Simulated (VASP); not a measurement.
Wanted: the native input for a VASP 6.6.1 run.

| Quantity | Value |
| --- | --- |
| Task | single point |
| Functional | PBEsol |
| Potentials or basis | VASP PAW PBE potentials, release 64 (Si, Pt, N) |
| Cutoff | 520 eV |
| k mesh | 6 × 6 × 6 |
| Occupations | fermi-dirac, width 0.03 eV |
| Spin | no spin polarisation |
| Dipole correction | no |
| Further INCAR settings | ALGO = Normal; EDIFF = 1e-06; NBANDS = 31 |

The structure of SiPt2N4 lies in POSCAR:

```
SiPt2N4
1.0
   -2.6719813441      2.6719813441      2.5758351344
    2.6719813441     -2.6719813441      2.5758351344
    2.6719813441      2.6719813441     -2.5758351344
Si Pt N
1 2 4
Direct
    0.0000000000      0.0000000000      0.0000000000
    0.0000000000      0.5000000000      0.5000000000
    0.5000000000      0.0000000000      0.5000000000
    0.0251691435      0.9748308565      0.5000000000
    0.5251691435      0.0251691435      0.0503382870
    0.9748308565      0.4748308565      0.9496617130
    0.4748308565      0.5251691435      0.5000000000
```

The input as run:

INCAR

```
PREC = Accurate
ENCUT = 520
EDIFF = 1E-6
ISMEAR = -1
SIGMA = 0.03
LREAL = False
LASPH = True
NELM = 60
ALGO = Normal
ISIF = 2
LWAVE = False
LCHARG = True
GGA = PS
LELF = True
LVHAR = True
NBANDS = 31
```

KPOINTS

```
regular mesh
0
Gamma
  6 6 6
```

Potentials or basis: VASP PAW PBE potentials, release 64 (Si, Pt, N).

Run with:

```sh
$ cat potpaw_PBE.64/Si/POTCAR potpaw_PBE.64/Pt/POTCAR potpaw_PBE.64/N/POTCAR > POTCAR
$ mpirun -np 1 vasp_std > vasp.out
```

Results of the run:

| Property | Result |
| --- | --- |
| Pressure | 0.0 GPa |
| Largest force | 0.034 eV/Å |
| Band gap on the k mesh | zero (bands 22 and 23 overlap by 2.39 eV) |

Caveat: the PAW data sets were made with another functional, which shifts forces and pressure a little; spin-orbit coupling is left out, which moves the levels of the heavy elements.

It took 69 s on 1 thread of Intel(R) Xeon(R) Platinum 8259CL CPU @ 2.50GHz (Skylake/Cascade Lake) (shared host), peak memory 0.24 GiB.
